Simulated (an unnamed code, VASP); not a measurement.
**One calculation of Cu, two programs**

```
Cu
1.0
     1.19520   -3.89597    0.00000
     1.19520    3.89597    0.00000
     0.00000    0.00000    2.54929
Cu
2
Cartesian
  1.1952 2.8530 0.6373
  1.1952 -2.8530 1.9120
```

Alike in both runs: task single point; functional PBEsol; k mesh 28 × 28 × 26; occupations gaussian, width 0.15 eV; no spin polarisation.

```csv
,VASP,unnamed code
version,VASP 6.6.1,unnamed code
potentials or method,"VASP PAW PBE potentials, release 64 (Cu)","scalar-relativistic, plane waves, PAW"
plane-wave cutoff (eV),520,420
valence electrons in the cell,22,38
```

```csv
,VASP,unnamed code,unnamed code less VASP
gap on the k mesh at the Fermi level (eV),none,none,-
pressure (GPa),1.3,0.3,-1.01
"traceless stress, the component that is largest in VASP (GPa)",-5.47,-5.53,-0.053
rms of the force components (eV/Å),0.012,0.009,-0.0034
```

VASP's potentials were made for PBE, not for PBEsol. Atom by atom the forces differ by 0.003 eV/Å (rms over components). A gap of «none» marks a metal or a gap that the smearing closes. With one functional, cell and mesh, what is left measures potentials, basis and numerics. VASP's potentials hold 22 valence electrons a cell and the unnamed code's 38, so a difference there can come from the potentials and not from the codes.

Run times:

|  | VASP | unnamed code |
| --- | --- | --- |
| wall time | not given | 54 s |
| run on | 1 core | 1 thread |
| processor | AMD EPYC 9R45 (Zen 5) | Intel Xeon 6975P-C (Granite Rapids) |
| launch command | `mpirun -np 1 vasp_std > vasp.out` | `dft run input.yaml --threads 1 --pin off --max-ram 2560MiB --backend cpu --events-out ev --progress --plain --runs-dir out` |

Each run was timed once on a shared host, so it is rough. A time includes anything else that the run computed. The unnamed code was a development build.
